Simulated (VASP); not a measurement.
# WS2 in VASP: further runs

Runs on WS2. Level: r2SCAN. Tasks: relaxation of the atoms, single point.

Program: VASP 6.6.1. These are calculated values, not measurements. Logs are shortened: lines on timing, memory, paths and dates and some standing lists are left out, and cuts for length are marked.

**1. The cell of the first run**

The cell holds a slab with vacuum, 3 atoms: a = 3.181 Å, b = 3.181 Å, c = 16.188 Å, α = 90.00°, β = 90.00°, γ = 120.00°.

**2. Relaxation of the atoms, r2SCAN (strain along c alone, the other axes held: -4.5 %)**

POSCAR

```
WS2
1.0
    3.1810953945      0.0000000000      0.0000000000
   -1.5905476972      2.7549094235      0.0000000000
    0.0000000000      0.0000000000     16.1879566494
W S
1 2
Direct
    0.3333333333      0.6666666667      0.0000000000
    0.6666666667      0.3333333333      0.9051868860
    0.6666666667      0.3333333333      0.0948131140
```

INCAR.step1

```
SYSTEM = WS2
ALGO = Normal
EDIFF = 1E-4
ENCUT = 520
GGA = PE
ISMEAR = 0
KPAR = 4
LASPH = .True.
LCHARG = .False.
LREAL = .False.
LWAVE = .True.
NELM = 60
PREC = Accurate
SIGMA = 0.02
```

INCAR.step2

```
SYSTEM = WS2
ALGO = Normal
EDIFF = 1E-6
EDIFFG = -0.008
ENCUT = 520
IBRION = 2
ISIF = 2
ISMEAR = 0
ISTART = 1
KPAR = 4
LASPH = .True.
LCHARG = .False.
LMIXTAU = .True.
LREAL = .False.
LWAVE = .False.
METAGGA = R2SCAN
NELM = 60
NSW = 60
PREC = Accurate
SIGMA = 0.02
```

KPOINTS

```
k-points
0
Gamma
  12 12 2
  0 0 0
```

Potentials or basis: VASP PAW PBE potentials, release 64 (W_sv, S).

Command:

```bash
$ cat potpaw_PBE.64/W_sv/POTCAR potpaw_PBE.64/S/POTCAR > POTCAR
$ cp INCAR.step1 INCAR
$ mpirun -np 4 vasp_std > vasp.out
$ cp INCAR.step2 INCAR
$ mpirun -np 4 vasp_std > vasp.out
```

OUTCAR:

```text
SYSTEM = WS2
   EDIFF = 1E-6
   EDIFFG = -0.008
   ENCUT = 520
   IBRION = 2
   ISIF = 2
   ISMEAR = 0
   ISTART = 1
   LASPH = .True.
   LREAL = .False.
   METAGGA = R2SCAN
   NELM = 60
   NSW = 60
   PREC = Accurate

 ion  position               nearest neighbor table
   1  0.333  0.667  0.000-   2 2.39   3 2.39   2 2.39   3 2.39   2 2.39   3 2.39
   2  0.667  0.333  0.905-   1 2.39   1 2.39   1 2.39
   3  0.667  0.333  0.095-   1 2.39   1 2.39   1 2.39

  LATTYP: Found a hexagonal cell.
 ALAT       =     3.1810953945
 C/A-ratio  =     5.0887994989

  Lattice vectors:

 A1 = (   3.1810953945,   0.0000000000,   0.0000000000)
 A2 = (  -1.5905476972,   2.7549094235,   0.0000000000)
 A3 = (   0.0000000000,   0.0000000000,  16.1879566494)

Analysis of symmetry for initial positions (statically):
=====================================================================
 Subroutine PRICEL returns:
 Original cell was already a primitive cell.

 Routine SETGRP: Setting up the symmetry group for a
 hexagonal supercell.

 Subroutine GETGRP returns: Found 12 space group operations
 (whereof 12 operations were pure point group operations)
 out of a pool of 24 trial point group operations.

The static configuration has the point symmetry D_3h.

Analysis of symmetry for dynamics (positions and initial velocities):
=====================================================================
 Subroutine PRICEL returns:
 Original cell was already a primitive cell.

 Routine SETGRP: Setting up the symmetry group for a
 hexagonal supercell.

 Subroutine GETGRP returns: Found 12 space group operations
 (whereof 12 operations were pure point group operations)
 out of a pool of 24 trial point group operations.

The dynamic configuration has the point symmetry D_3h.

 Subroutine INISYM returns: Found 12 space group operations
 (whereof 12 operations are pure point group operations),
 and found     1 'primitive' translations

----------------------------------------------------------------------------------------

                                     Primitive cell

  volume of cell :     141.8653

  direct lattice vectors                    reciprocal lattice vectors
     3.181095394  0.000000000  0.000000000     0.314357124  0.181494170  0.000000000
    -1.590547697  2.754909424  0.000000000     0.000000000  0.362988341  0.000000000
     0.000000000  0.000000000 16.187956649     0.000000000  0.000000000  0.061774319

  length of vectors
     3.181095394  3.181095394 16.187956649     0.362988341  0.362988341  0.061774319

  position of ions in fractional coordinates (direct lattice)
     0.333333333  0.666666667  0.000000000
     0.666666667  0.333333333  0.905186886
     0.666666667  0.333333333  0.094813114

  ion indices of the primitive-cell ions
   primitive index   ion index
                 1           1
                 2           2
                 3           3

----------------------------------------------------------------------------------------

 KPOINTS: k-points

Automatic generation of k-mesh.
 Grid dimensions read from file:
 generate k-points for:   12   12    2

 Generating k-lattice:

  Cartesian coordinates                     Fractional coordinates (reciprocal lattice)
     0.026196427  0.015124514  0.000000000     0.083333333  0.000000000  0.000000000
     0.000000000  0.030249028  0.000000000     0.000000000  0.083333333  0.000000000
     0.000000000  0.000000000  0.030887160     0.000000000  0.000000000  0.500000000

  Length of vectors
     0.030249028  0.030249028  0.030887160

  Shift w.r.t. Gamma in fractional coordinates (k-lattice)
     0.000000000  0.000000000  0.000000000

 Subroutine IBZKPT returns following result:
 ===========================================

 Found     38 irreducible k-points:

 Following reciprocal coordinates:
            Coordinates               Weight
  0.000000  0.000000  0.000000      1.000000
  0.083333  0.000000  0.000000      6.000000
  0.166667 -0.000000  0.000000      6.000000
  0.250000  0.000000  0.000000      6.000000
  0.333333  0.000000  0.000000      6.000000
  0.416667  0.000000  0.000000      6.000000
[... 16 lines left out ...]
  0.250000  0.000000  0.500000      6.000000
  0.333333  0.000000  0.500000      6.000000
 [... further k-points ...]
   k-points           NKPTS =     38   k-points in BZ     NKDIM =     38   number of bands    NBANDS=     17
   number of dos      NEDOS =    301   number of ions     NIONS =      3
   total plane-waves  NPLWV =  69120
   dimension x,y,z NGX =    24 NGY =   24 NGZ =  120
   dimension x,y,z NGXF=    48 NGYF=   48 NGZF=  240
   ions per type =               1   2
   NGX,Y,Z   is equivalent  to a cutoff of  12.54, 12.54, 12.32 a.u.
   NGXF,Y,Z  is equivalent  to a cutoff of  25.09, 25.09, 24.65 a.u.
 SYSTEM =  WS2
   PREC   = accura    normal or accurate (medium, high low for compatibility)
   ISTART =      1    job   : 0-new  1-cont  2-samecut
   ICHARG =      0    charge: 1-file 2-atom 10-const
   ISPIN  =      1    spin polarized calculation?
   LNONCOLLINEAR =      F non collinear calculations
   LSORBIT =      F    spin-orbit coupling
   LASPH  =      T    aspherical Exc in radial PAW
   ENCUT  =  520.0 eV  38.22 Ry    6.18 a.u.   5.91  5.91 30.10*2*pi/ulx,y,z
   NELM   =     60;   NELMIN=  2; NELMDL=  0     # of ELM steps
   EDIFF  = 0.1E-05   stopping-criterion for ELM
   LREAL  =      F    real-space projection
   EDIFFG = -.8E-02   stopping-criterion for IOM
   NSW    =     60    number of steps for IOM
   IBRION =      2    ionic relax: 0-MD 1-quasi-New 2-CG
   NFREE  =      1    steps in history (QN), initial steepest desc. (CG)
   ISIF   =      2    stress and relaxation
   ISYM   =      2    0-nonsym 1-usesym 2-fastsym
   POTIM  = 0.5000    time-step for ionic-motion
   TEBEG  =    0.0;   TEEND  =   0.0 temperature during run
   PSTRESS=    0.0 pullay stress
   NELECT =      26.0000    total number of electrons
   NUPDOWN=      -1.0000    fix difference up-down
   EMIN   =  10.00;   EMAX   =-10.00  energy-range for DOS
   EFERMI =   0.00;   METHOD = LEGACY
   ISMEAR =     0;   SIGMA  =   0.02  broadening in eV -4-tet -1-fermi 0-gaus
   EFERMI_NEDOS =   21; number of points for ismear=-14 and -15
   IALGO  =     38    algorithm
   IMIX   =      4    mixing-type and parameters
     AMIX     =   0.40;   BMIX     =  1.00
     AMIX_MAG =   1.60;   BMIX_MAG =  1.00
  volume/ion in A,a.u.               =      47.29       319.12
  Fermi-wavevector in a.u.,A,eV,Ry     =   0.929909  1.757274 11.765384  0.864731
  Thomas-Fermi vector in A             =   2.056242
   LORBIT       =      0    0 simple, 1 ext, 2 COOP (PROOUT), +10 PAW based schemes
   METAGGA = R2SCAN    functional components
   LHFCALC =     F    Hartree Fock is set to
   AEXX    =    0.0000 exact exchange contribution
   IVDW    =     0    specifies the selected vdW correction
   LEPSILON=     F    determine dielectric tensor
   LRPA    =     F    only Hartree local field effects (RPA)
 conjugate gradient relaxation of ions
 non-spin polarized calculation
 Gauss-broadening in eV      SIGMA  =   0.02
  energy-cutoff  :      520.00
  volume of cell :      141.87
 maximum number of plane-waves:      3850
 NGX is ok and might be reduce to    24
   NGX = 11   NGY = 11   NGZ = 61

--------------------------------------- Ionic step        1  -------------------------------------------

 number of electron      26.0000000 magnetization

 Free energy of the ion-electron system (eV)
  ---------------------------------------------------
  ext. energy  EPLUGINS =         0.00000000
  ---------------------------------------------------
  free energy    TOTEN  =       -70.02733024 eV

  energy without entropy =      -70.02733024  energy(sigma->0) =      -70.02733024

------------------------ aborting loop because EDIFF is reached ----------------------------------------

  FORCE on cell =-STRESS in cart. coord.  units (eV):
  Direction    XX          YY          ZZ          XY          YZ          ZX
  --------------------------------------------------------------------------------------
  -------------------------------------------------------------------------------------
  Total        0.6486568      0.6486568      1.6499541      0.0000000      0.0000000     -0.0000000
  in kB        7.3257062      7.3257062     18.6340135      0.0000000      0.0000000     -0.0000000
  external PRESSURE =      11.0951420 kB  Pullay stress =       0.0000000 kB
[... 59 lines left out ...]
  energy  without entropy=      -70.0409811682  energy(sigma->0) =      -70.04098117

--------------------------------------- Ionic step        3  -------------------------------------------

 number of electron      25.9999998 magnetization

 Free energy of the ion-electron system (eV)
  ---------------------------------------------------
  ext. energy  EPLUGINS =         0.00000000
  ---------------------------------------------------
  free energy    TOTEN  =       -70.04100894 eV

  energy without entropy =      -70.04100894  energy(sigma->0) =      -70.04100894

 E-fermi :  -1.0053     XC(G=0):  -4.8114

 val. band max:       -1.1740249050   @ k =   0.0000   0.0000   0.5000
 cond. band min:       0.7441569062   @ k =   0.3333   0.3333   0.5000
 fundamental gap:      1.9181818112
 Fermi energy:        -1.0052721212

 k-point     1 :       0.0000    0.0000    0.0000
  band No.  band energies     occupation
      1     -77.1407      2.00000
      2     -40.7280      2.00000
      3     -40.5739      2.00000
      4     -40.5739      2.00000
      5     -16.6649      2.00000
      6     -14.9298      2.00000
[... 9 lines left out ...]
     16       2.0598      0.00000
     17       2.0598      0.00000
[... 443 lines left out ...]
      1     -77.1263      2.00000
      2     -40.8432      2.00000
      3     -40.6772      2.00000
      4     -40.6371      2.00000
      5     -15.1368      2.00000
      6     -14.3987      2.00000
[... 9 lines left out ...]
     16       2.7892      0.00000
     17       3.5597      0.00000

 [... further k-points ...]

------------------------ aborting loop because EDIFF is reached ----------------------------------------

  FORCE on cell =-STRESS in cart. coord.  units (eV):
  Direction    XX          YY          ZZ          XY          YZ          ZX
  --------------------------------------------------------------------------------------
  -------------------------------------------------------------------------------------
  Total        0.0535454      0.0535454     -0.0237629      0.0000000      0.0000000      0.0000000
  in kB        0.6047238      0.6047238     -0.2683695      0.0000000      0.0000000      0.0000000
  external PRESSURE =       0.3136927 kB  Pullay stress =       0.0000000 kB
[... 18 lines left out ...]
  FREE ENERGIE OF THE ION-ELECTRON SYSTEM (eV)
  ---------------------------------------------------
  free  energy   TOTEN  =       -70.0410089446 eV

  energy  without entropy=      -70.0410089446  energy(sigma->0) =      -70.04100894

 reached required accuracy - stopping structural energy minimisation
```

It took 5.9 min on 4 MPI ranks of Intel Xeon Platinum 8375C at 2.90GHz (Ice Lake), shared host; peak memory 0.32 GiB.

What came out:

| Item | Value |
| --- | --- |
| Free energy | -70.0410 eV |
| Energy gained by relaxing | 4.6 meV/atom |
| Ionic steps | 3 |
| Band gap on the k mesh | 1.92 eV (least direct gap 1.93 eV) |

Step by step:
```tsv
step	energy change (eV)	largest force (eV/Å)	pressure (GPa)
1	0.0000	0.5472	1.11
2	-0.0137	0.0224	-0.01
3	-0.0137	0.0002	0.03
```

Final structure:
```
W S
1.0
     3.18110    0.00000    0.00000
    -1.59055    2.75491    0.00000
     0.00000    0.00000   16.18796
W S
1 2
Direct
  0.33333 0.66667 0.00000
  0.66667 0.33333 0.90362
  0.66667 0.33333 0.09638
```

Caveat: the cell differs from its parent crystal (strain along c alone, the other axes held: -4.5 %); there is no dipole correction, which matters where the two faces differ; the PAW data sets were made with another functional, which shifts forces and pressure a little; spin-orbit coupling is left out, which moves the levels of the heavy elements.

**3. Single point, r2SCAN (biaxial strain in the a-b plane: -1.5 %)**

POSCAR

```
WS2
1.0
    3.1333789571      0.0000000000      0.0000000000
   -1.5666894785      2.7135857765      0.0000000000
    0.0000000000      0.0000000000     17.1032966601
W S
1 2
Direct
    0.3333333333      0.6666666667      0.0000000000
    0.6666666667      0.3333333333      0.9080224903
    0.6666666667      0.3333333333      0.0919775097
```

INCAR.step1

```
PREC     = Accurate       # precision mode
ENCUT    = 520            # plane-wave cutoff, eV
ISMEAR   = 0              # smearing method
SIGMA    = 0.02           # smearing width, eV
LREAL    = F              # projectors in reciprocal space
LASPH    = T              # aspherical terms in the spheres
NELM     = 60             # most SCF steps
NBANDS   = 20             # bands
GGA      = PE             # functional
ALGO     = Normal         # electronic algorithm
EDIFF    = 1E-4           # SCF threshold, eV
LWAVE    = T              # write WAVECAR
LCHARG   = F              # write CHGCAR
```

INCAR.step2

```
PREC     = Accurate       # precision mode
ENCUT    = 520            # plane-wave cutoff, eV
EDIFF    = 1E-6           # SCF threshold, eV
ISMEAR   = 0              # smearing method
SIGMA    = 0.02           # smearing width, eV
LREAL    = F              # projectors in reciprocal space
LASPH    = T              # aspherical terms in the spheres
NELM     = 60             # most SCF steps
ALGO     = Normal         # electronic algorithm
ISIF     = 2              # what is computed and relaxed
LWAVE    = F              # write WAVECAR
LCHARG   = F              # write CHGCAR
METAGGA  = R2SCAN         # meta-GGA
LMIXTAU  = T            
NBANDS   = 20             # bands
ISTART   = 1
```

KPOINTS

```
Automatic mesh
0
Gamma
  12 12 2
```

Potentials or basis: VASP PAW PBE potentials, release 64 (W_sv, S).

Command:

```bash
$ cat potpaw_PBE.64/W_sv/POTCAR potpaw_PBE.64/S/POTCAR > POTCAR
$ cp INCAR.step1 INCAR
$ mpirun -np 1 vasp_std > vasp.out
$ cp INCAR.step2 INCAR
$ mpirun -np 1 vasp_std > vasp.out
```

Wall time 3.6 min (1 thread of Intel Xeon 6975P-C (Granite Rapids), shared host); peak memory 0.34 GiB.

Results (log left out):

| Quantity | Value |
| --- | --- |
| Free energy | -70.0139 eV |
| Largest force | 0.078 eV/Å |
| Band gap on the k mesh | 2.15 eV |

Forces in eV/Å, atoms in the order of the input:
```
W    0.000  0.000  0.000
S    0.000  0.000 -0.078
S    0.000  0.000  0.078
```

Levels at points of the mesh, in eV from the valence-band top:
```tsv
k point	band 10	band 11	band 12	band 13	band 14	band 15	band 16	band 17
(0.00, 0.00, 0.00)	-2.40	-1.65	-1.65	-0.18	3.21	3.21	3.32	3.32
(0.50, 0.00, 0.00)	-3.60	-2.40	-1.29	-1.03	3.24	3.64	4.45	5.10
(0.00, 0.00, 0.50)	-2.40	-1.65	-1.65	-0.18	3.21	3.21	3.32	3.32
(0.50, 0.00, 0.50)	-3.60	-2.40	-1.29	-1.03	3.24	3.64	4.45	5.10
```

Caveat: the cell differs from its parent crystal (biaxial strain in the a-b plane: -1.5 %); there is no dipole correction, which matters where the two faces differ; the PAW data sets were made with another functional, which shifts forces and pressure a little; spin-orbit coupling is left out, which moves the levels of the heavy elements.
